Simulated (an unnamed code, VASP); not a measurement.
## LiBr2: VASP beside the unnamed code

```
Br Li
1.0
     0.00000    0.00000    5.62480
     5.65118    0.00000    0.00000
     2.82559    5.27927   -2.81240
Br Li
4 2
Direct
  0.11501 0.09919 0.23002
  0.88499 0.90081 0.76998
  0.38499 0.32921 0.76998
  0.61501 0.67079 0.23002
  0.25000 0.00000 0.00000
  0.75000 0.00000 0.00000
```

Alike in both runs: task relaxation of cell and atoms; functional LDA; k mesh 4 × 4 × 4; no spin polarisation.

|  | VASP | unnamed code |
| --- | --- | --- |
| version | VASP 6.6.1 | unnamed code |
| potentials or method | VASP PAW LDA potentials, release 64 (Br, Li_sv), cutoff 600 eV | PAW plane waves |
| occupations | fermi-dirac, width 0.1 eV | fermi-dirac |
| valence electrons in the cell | 34 | 34 |

VASP gave:

* gap on the k mesh at the Fermi level, each at its own relaxed structure (eV): none
* relaxed volume (Å³/atom): 23.42
* relaxed length of the cell vector where the two differ most in proportion (Å): 6.830

Task: Which values does the unnamed code return?

Result: gap on the k mesh at the Fermi level, each at its own relaxed structure (eV): none; relaxed volume (Å³/atom): 23.45; relaxed length of the cell vector where the two differ most in proportion (Å): 6.853.

LDA's correlation is that of Perdew and Zunger in VASP and of Perdew and Wang (1992) in the unnamed code. A gap of «none» marks a metal or a gap that the smearing closes.

Noted on VASP's run: the cutoff is under 1.25 times that of the potentials, so the pressure is a little rough; the volume moved by over 15 %.

How long it took:

- unnamed code: 49 s of wall time on 1 thread of an Intel Xeon 6975P-C (Granite Rapids), started by `dft run input.yaml --threads 1 --pin off --max-ram 2560MiB --backend cpu --events-out ev --progress --plain --runs-dir out`.

Each time is that of a single run on a shared host, so it is rough. The unnamed code's time covers its whole relaxation, of 12 steps. The unnamed code was a development build.
